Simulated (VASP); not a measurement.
# SiRu (Pm-3m) in VASP: single point with LDA

Aim: the single point of SiRu with LDA.

Program: VASP 6.6.1. These are calculated values, not measurements. Logs are shortened: lines on timing, memory, paths and dates and some standing lists are left out, and cuts for length are marked.

### Step 1. The cell of the first run

It takes space group Pm-3m (No. 221, cubic). Conventional cell: a = 2.893 Å, b = 2.893 Å, c = 2.893 Å, α = 90.00°, β = 90.00°, γ = 90.00°. Si (site symmetry m-3m) has 8 Ru at 2.51 Å and 6 Si at 2.89 Å within 3.3 Å. Ru (site symmetry m-3m) has 8 Si at 2.51 Å and 6 Ru at 2.89 Å within 3.3 Å.

### Step 2. Single point, LDA

Input file INCAR:

```
SYSTEM = SiRu
PREC = Accurate
ENCUT = 500
EDIFF = 1E-6
ISMEAR = 0
SIGMA = 0.1
LREAL = .FALSE.
LASPH = .TRUE.
NELM = 120
ALGO = Normal
ISIF = 2
LWAVE = .FALSE.
LCHARG = .FALSE.
GGA = CA
NBANDS = 16
GGA_COMPAT = .FALSE.
```

Input file KPOINTS:

```
Automatic mesh
0
G
  14 14 14
  0 0 0
```

Input file POSCAR:

```
SiRu
1.0
    2.8929647381      0.0000000000      0.0000000000
    0.0000000000      2.8929647381      0.0000000000
    0.0000000000      0.0000000000      2.8929647381
Si Ru
1 1
Direct
    0.5000000000      0.5000000000      0.5000000000
    0.0000000000      0.0000000000      0.0000000000
```

Potentials or basis: VASP PAW LDA potentials, release 64 (Si, Ru_pv).

On the command line:

```
> cat potpaw_LDA.64/Si/POTCAR potpaw_LDA.64/Ru_pv/POTCAR > POTCAR
> mpirun -np 1 vasp_std > vasp.out
```

OUTCAR:

```text
SYSTEM = SiRu
   PREC = Accurate
   ENCUT = 500
   EDIFF = 1E-6
   ISMEAR = 0
   LREAL = .FALSE.
   LASPH = .TRUE.
   NELM = 120
   ISIF = 2
   GGA = CA

 ion  position               nearest neighbor table
   1  0.500  0.500  0.500-   2 2.51   2 2.51   2 2.51   2 2.51   2 2.51   2 2.51   2 2.51   2 2.51

   2  0.000  0.000  0.000-   1 2.51   1 2.51   1 2.51   1 2.51   1 2.51   1 2.51   1 2.51   1 2.51

  LATTYP: Found a simple cubic cell.
 ALAT       =     2.8929647381

  Lattice vectors:

 A1 = (   2.8929647381,   0.0000000000,   0.0000000000)
 A2 = (   0.0000000000,   2.8929647381,   0.0000000000)
 A3 = (   0.0000000000,   0.0000000000,   2.8929647381)

Analysis of symmetry for initial positions (statically):
=====================================================================
 Subroutine PRICEL returns:
 Original cell was already a primitive cell.

 Routine SETGRP: Setting up the symmetry group for a
 simple cubic supercell.

 Subroutine GETGRP returns: Found 48 space group operations
 (whereof 48 operations were pure point group operations)
 out of a pool of 48 trial point group operations.

The static configuration has the point symmetry O_h .

Analysis of symmetry for dynamics (positions and initial velocities):
=====================================================================
 Subroutine PRICEL returns:
 Original cell was already a primitive cell.

 Routine SETGRP: Setting up the symmetry group for a
 simple cubic supercell.

 Subroutine GETGRP returns: Found 48 space group operations
 (whereof 48 operations were pure point group operations)
 out of a pool of 48 trial point group operations.

The dynamic configuration has the point symmetry O_h .

 Subroutine INISYM returns: Found 48 space group operations
 (whereof 48 operations are pure point group operations),
 and found     1 'primitive' translations

----------------------------------------------------------------------------------------

                                     Primitive cell

  volume of cell :      24.2119

  direct lattice vectors                    reciprocal lattice vectors
     2.892964738  0.000000000  0.000000000     0.345666156  0.000000000  0.000000000
     0.000000000  2.892964738  0.000000000     0.000000000  0.345666156  0.000000000
     0.000000000  0.000000000  2.892964738     0.000000000  0.000000000  0.345666156

  length of vectors
     2.892964738  2.892964738  2.892964738     0.345666156  0.345666156  0.345666156

  position of ions in fractional coordinates (direct lattice)
     0.500000000  0.500000000  0.500000000
     0.000000000  0.000000000  0.000000000

  ion indices of the primitive-cell ions
   primitive index   ion index
                 1           1
                 2           2

----------------------------------------------------------------------------------------

 KPOINTS: Automatic mesh

Automatic generation of k-mesh.
 Grid dimensions read from file:
 generate k-points for:   14   14   14

 Generating k-lattice:

  Cartesian coordinates                     Fractional coordinates (reciprocal lattice)
     0.024690440  0.000000000  0.000000000     0.071428571  0.000000000  0.000000000
     0.000000000  0.024690440  0.000000000     0.000000000  0.071428571  0.000000000
     0.000000000  0.000000000  0.024690440     0.000000000  0.000000000  0.071428571

  Length of vectors
     0.024690440  0.024690440  0.024690440

  Shift w.r.t. Gamma in fractional coordinates (k-lattice)
     0.000000000  0.000000000  0.000000000

 Subroutine IBZKPT returns following result:
 ===========================================

 Found    120 irreducible k-points:

 Following reciprocal coordinates:
            Coordinates               Weight
  0.000000  0.000000  0.000000      1.000000
  0.071429  0.000000  0.000000      6.000000
  0.142857  0.000000  0.000000      6.000000
  0.214286  0.000000  0.000000      6.000000
  0.285714  0.000000  0.000000      6.000000
  0.357143  0.000000  0.000000      6.000000
[... 16 lines left out ...]
  0.285714  0.214286  0.000000     24.000000
  0.357143  0.214286  0.000000     24.000000
 [... further k-points ...]
   k-points           NKPTS =    120   k-points in BZ     NKDIM =    120   number of bands    NBANDS=     16
   number of dos      NEDOS =    301   number of ions     NIONS =      2
   total plane-waves  NPLWV =  13824
   dimension x,y,z NGX =    24 NGY =   24 NGZ =   24
   dimension x,y,z NGXF=    48 NGYF=   48 NGZF=   48
   ions per type =               1   1
   NGX,Y,Z   is equivalent  to a cutoff of  13.79, 13.79, 13.79 a.u.
   NGXF,Y,Z  is equivalent  to a cutoff of  27.58, 27.58, 27.58 a.u.
 SYSTEM =  SiRu
   PREC   = accura    normal or accurate (medium, high low for compatibility)
   ISTART =      0    job   : 0-new  1-cont  2-samecut
   ICHARG =      2    charge: 1-file 2-atom 10-const
   ISPIN  =      1    spin polarized calculation?
   LNONCOLLINEAR =      F non collinear calculations
   LSORBIT =      F    spin-orbit coupling
   LASPH  =      T    aspherical Exc in radial PAW
   ENCUT  =  500.0 eV  36.75 Ry    6.06 a.u.   5.27  5.27  5.27*2*pi/ulx,y,z
   NELM   =    120;   NELMIN=  2; NELMDL= -5     # of ELM steps
   EDIFF  = 0.1E-05   stopping-criterion for ELM
   LREAL  =      F    real-space projection
   EDIFFG = 0.1E-04   stopping-criterion for IOM
   NSW    =      0    number of steps for IOM
   IBRION =     -1    ionic relax: 0-MD 1-quasi-New 2-CG
   NFREE  =      0    steps in history (QN), initial steepest desc. (CG)
   ISIF   =      2    stress and relaxation
   ISYM   =      2    0-nonsym 1-usesym 2-fastsym
   POTIM  = 0.5000    time-step for ionic-motion
   TEBEG  =    0.0;   TEEND  =   0.0 temperature during run
   PSTRESS=    0.0 pullay stress
   NELECT =      18.0000    total number of electrons
   NUPDOWN=      -1.0000    fix difference up-down
   EMIN   =  10.00;   EMAX   =-10.00  energy-range for DOS
   EFERMI =   0.00;   METHOD = LEGACY
   ISMEAR =     0;   SIGMA  =   0.10  broadening in eV -4-tet -1-fermi 0-gaus
   EFERMI_NEDOS =   21; number of points for ismear=-14 and -15
   IALGO  =     38    algorithm
   IMIX   =      4    mixing-type and parameters
     AMIX     =   0.40;   BMIX     =  1.00
     AMIX_MAG =   1.60;   BMIX_MAG =  1.00
  volume/ion in A,a.u.               =      12.11        81.70
  Fermi-wavevector in a.u.,A,eV,Ry     =   1.483050  2.802559 29.925170  2.199438
  Thomas-Fermi vector in A             =   2.596760
   LORBIT       =      0    0 simple, 1 ext, 2 COOP (PROOUT), +10 PAW based schemes
   GGA     = CA    functional components
   LHFCALC =     F    Hartree Fock is set to
   AEXX    =    0.0000 exact exchange contribution
   IVDW    =     0    specifies the selected vdW correction
   LEPSILON=     F    determine dielectric tensor
   LRPA    =     F    only Hartree local field effects (RPA)
 non-spin polarized calculation
 Gauss-broadening in eV      SIGMA  =   0.10
  energy-cutoff  :      500.00
  volume of cell :       24.21
 maximum number of plane-waves:       628
 NGX is ok and might be reduce to    24
   NGX = 11   NGY = 11   NGZ = 11

 number of electron      18.0000001 magnetization

 Free energy of the ion-electron system (eV)
  ---------------------------------------------------
  ext. energy  EPLUGINS =         0.00000000
  ---------------------------------------------------
  free energy    TOTEN  =       -18.06450320 eV

  energy without entropy =      -18.06318518  energy(sigma->0) =      -18.06384419

 E-fermi :  13.8685     XC(G=0): -13.5456

 val. band max:       13.8576765677   @ k =   0.5000   0.3571   0.2857
 cond. band min:      13.9400939498   @ k =   0.5000   0.5000   0.4286
 fundamental gap:      0.0824173820
 Fermi energy:        13.8684742711

 k-point     1 :       0.0000    0.0000    0.0000
  band No.  band energies     occupation
      1     -28.9125      2.00000
      2     -28.9125      2.00000
      3     -28.9125      2.00000
      4       0.4012      2.00000
      5       8.4323      2.00000
      6       8.4323      2.00000
[... 8 lines left out ...]
     15      24.3384      0.00000
     16      25.5770      0.00000

 k-point     2 :       0.0714    0.0000    0.0000
  band No.  band energies     occupation
      1     -28.9284      2.00000
      2     -28.9111      2.00000
      3     -28.9111      2.00000
      4       0.5038      2.00000
      5       8.4467      2.00000
      6       8.4746      2.00000
[... 8 lines left out ...]
     15      24.3396      0.00000
     16      25.9143      0.00000

 k-point     3 :       0.1429    0.0000    0.0000
  band No.  band energies     occupation
      1     -28.9727      2.00000
      2     -28.9072      2.00000
      3     -28.9072      2.00000
      4       0.8071      2.00000
      5       8.4380      2.00000
      6       8.5965      2.00000
[... 8 lines left out ...]
     15      24.3435      0.00000
     16      27.0495      0.00000

 k-point     4 :       0.2143    0.0000    0.0000
  band No.  band energies     occupation
      1     -29.0363      2.00000
      2     -28.9016      2.00000
      3     -28.9016      2.00000
      4       1.2981      2.00000
      5       8.2581      2.00000
      6       8.7824      2.00000
[... 8 lines left out ...]
     15      24.3871      0.00000
     16      28.8327      0.00000
[... 324 lines left out ...]
 k-point    22 :       0.2143    0.2143    0.0000
  band No.  band energies     occupation
      1     -29.0272      2.00000
      2     -29.0185      2.00000
      3     -28.8907      2.00000
      4       2.0901      2.00000
      5       8.4392      2.00000
      6       8.8323      2.00000
[... 8 lines left out ...]
     15      26.3024      0.00000
     16      26.4190      0.00000

 k-point    23 :       0.2857    0.2143    0.0000
  band No.  band energies     occupation
      1     -29.0916      2.00000
      2     -29.0149      2.00000
      3     -28.8844      2.00000
      4       2.6517      2.00000
      5       7.9835      2.00000
      6       9.0353      2.00000
[... 8 lines left out ...]
     15      25.0694      0.00000
     16      26.7072      0.00000

 k-point    24 :       0.3571    0.2143    0.0000
  band No.  band energies     occupation
      1     -29.1526      2.00000
      2     -29.0081      2.00000
      3     -28.8788      2.00000
      4       3.2983      2.00000
      5       7.2959      2.00000
      6       9.3036      2.00000
[... 8 lines left out ...]
     15      24.3428      0.00000
     16      26.0667      0.00000

 [... further k-points ...]

------------------------ aborting loop because EDIFF is reached ----------------------------------------

  FORCE on cell =-STRESS in cart. coord.  units (eV):
  Direction    XX          YY          ZZ          XY          YZ          ZX
  --------------------------------------------------------------------------------------
  -------------------------------------------------------------------------------------
  Total        0.1212079      0.1212079      0.1212079      0.0000000     -0.0000000      0.0000000
  in kB        8.0206972      8.0206972      8.0206972      0.0000000     -0.0000000      0.0000000
  external PRESSURE =       8.0206972 kB  Pullay stress =       0.0000000 kB

 VOLUME and BASIS-vectors are now :
 -----------------------------------------------------------------------------
  energy-cutoff  :      500.00
  volume of cell :       24.21
      direct lattice vectors                 reciprocal lattice vectors
     2.892964738  0.000000000  0.000000000     0.345666156  0.000000000  0.000000000
     0.000000000  2.892964738  0.000000000     0.000000000  0.345666156  0.000000000
     0.000000000  0.000000000  2.892964738     0.000000000  0.000000000  0.345666156

 POSITION                                       TOTAL-FORCE (eV/Angst)
 -----------------------------------------------------------------------------------
      1.44648      1.44648      1.44648         0.000000      0.000000      0.000000
      0.00000      0.00000      0.00000         0.000000      0.000000      0.000000
 -----------------------------------------------------------------------------------
    total drift:                               -0.000000      0.000000      0.000000

  FREE ENERGIE OF THE ION-ELECTRON SYSTEM (eV)
  ---------------------------------------------------
  free  energy   TOTEN  =       -18.0645032042 eV

  energy  without entropy=      -18.0631851827  energy(sigma->0) =      -18.06384419
```

Run time: 20 s. Hardware: 1 thread of Intel Xeon Platinum 8259CL at 2.50GHz (Skylake/Cascade Lake), shared host; peak memory 0.16 GiB.

Results:

* Free energy: -18.0645 eV
* Pressure: 0.8 GPa
* Band gap on the k mesh: zero (bands 9 and 10 overlap by 0.97 eV)

Levels at points of the mesh, in eV from the Fermi level:
```tsv
k point	band 7	band 8	band 9	band 10	band 11	band 12
(0.00, 0.00, 0.00)	-1.01	-1.01	-1.01	2.57	2.57	2.57
(0.50, 0.00, 0.00)	-3.53	-3.53	-0.65	1.13	5.31	8.99
(0.50, 0.50, 0.00)	-4.39	-2.66	-2.66	0.62	3.40	4.48
(0.50, 0.50, 0.50)	-3.27	0.73	0.73	2.74	2.74	2.74
```

The gap in the log of VASP goes by the Fermi energy; the results here count the filled bands.